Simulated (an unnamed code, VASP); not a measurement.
**SnSe2 in VASP and in the unnamed code**

File POSCAR:

```
SnSe2
1.0
    3.8110000000      0.0000000000      0.0000000000
   -1.9055000000      3.3004228138      0.0000000000
    0.0000000000      0.0000000000      6.1360000000
Sn Se
1 2
Direct
    0.0000000000      0.0000000000      0.0000000000
    0.6666666667      0.3333333333      0.7510000000
    0.3333333333      0.6666666667      0.2490000000
```

Contents of INCAR.step1:

```
  ALGO = Normal
  EDIFF = 1E-5
  ENCUT = 440
  GGA = PE
  GGA_COMPAT = False
  ISIF = 2
  ISMEAR = -1
  LASPH = True
  LREAL = False
  LWAVE = True
  NBANDS = 20
  NELM = 120
  PREC = Accurate
  SIGMA = 0.05
```

File INCAR.step2:

```
  AEXX = 0.1
  ALGO = Normal
  EDIFF = 1E-6
  ENCUT = 440
  GGA_COMPAT = False
  ISIF = 2
  ISMEAR = -1
  ISTART = 1
  LASPH = True
  LCHARG = True
  LELF = True
  LHFCALC = True
  LMIXTAU = True
  LREAL = False
  LVHAR = True
  LWAVE = False
  METAGGA = R2SCAN
  NBANDS = 20
  NELM = 120
  PREC = Accurate
  PRECFOCK = Normal
  SIGMA = 0.05
```

The input KPOINTS:

```
k-points
0
Gamma
  4 4 3
```

The input input.yaml:

```yaml
crystal:
  lattice:
    - [3.811, 0.0, 0.0]
    - [-1.9055, 3.3004228138, 0.0]
    - [0.0, 0.0, 6.136]
  atoms:
    - { symbol: Sn, position: [0.0, 0.0, 0.0] }
    - { symbol: Se, position: [0.6666666667, 0.3333333333, 0.751] }
    - { symbol: Se, position: [0.3333333333, 0.6666666667, 0.249] }
hamiltonian:
  xc: r2scanh
  pseudopotentials: { kind: paw }
kpoints:
  mp_grid: { grid: [4, 4, 3] }
  band_path:
    path:
      - [[0.0, 0.0, 0.0], [0.5, 0.0, 0.0], [0.3333333333, 0.3333333333, 0.0], [0.0, 0.0, 0.0], [0.0, 0.0, 0.5], [0.5, 0.0, 0.5], [0.3333333333, 0.3333333333, 0.5], [0.0, 0.0, 0.5]]
      - [[0.5, 0.0, 0.5], [0.5, 0.0, 0.0]]
      - [[0.3333333333, 0.3333333333, 0.0], [0.3333333333, 0.3333333333, 0.5]]
    npoints: 4
scf:
  occupations: { method: fermi_dirac, width: 0.05 }
  n_extra_bands: 7
output:
  forces: true
  stress: true
  eigenvalues: true
  fatbands: false
```

Alike in both runs: functional r2SCANh; k mesh 4 × 4 × 3; occupations fermi-dirac, width 0.05 eV; no spin polarisation.

```csv
,VASP,unnamed code
version,VASP 6.6.1,unnamed code
potentials or method,"VASP PAW PBE potentials, release 64 (Sn_d, Se)",unnamed-code PAW
plane-wave cutoff (eV),440,500
valence electrons in the cell,26,46
task,single point,band structure
```

|  | VASP | unnamed code | unnamed code less VASP |
| --- | --- | --- | --- |
| gap on the k mesh at the Fermi level (eV) | 1.58 | 1.56 | -0.015 |
| least direct gap on the mesh (eV) | 2.05 | 2.05 | -0.009 |
| pressure (GPa) | 3.1 | 3.1 | +0.02 |
| traceless stress, the component that is largest in VASP (GPa) | 0.31 | 0.34 | +0.030 |
| rms of the force components (eV/Å) | 0.154 | 0.149 | -0.0055 |

VASP's potentials were made for PBE, not for r2SCANh. Atom by atom the forces differ by 0.005 eV/Å (rms over components). The functional is the same, so the differences come from potentials, cutoffs and numerics. VASP's potentials hold 26 valence electrons a cell and the unnamed code's 46, so a difference there can come from the potentials and not from the codes.

The k mesh is coarse, so the values compare programs but aren't converged.

Run times:

- unnamed code: 12 min of wall time on 2 threads of an Intel Xeon at 2.5 GHz (Skylake/Cascade Lake), started by `dft run input.yaml --threads 2 --pin off --max-ram 5632MiB --backend cpu --events-out ev --progress --plain --runs-dir out`.

Each time is that of a single run on a shared host, so it is rough. A run may also have computed things that aren't shown. The unnamed code was a development build. These times show the scale of the cost.
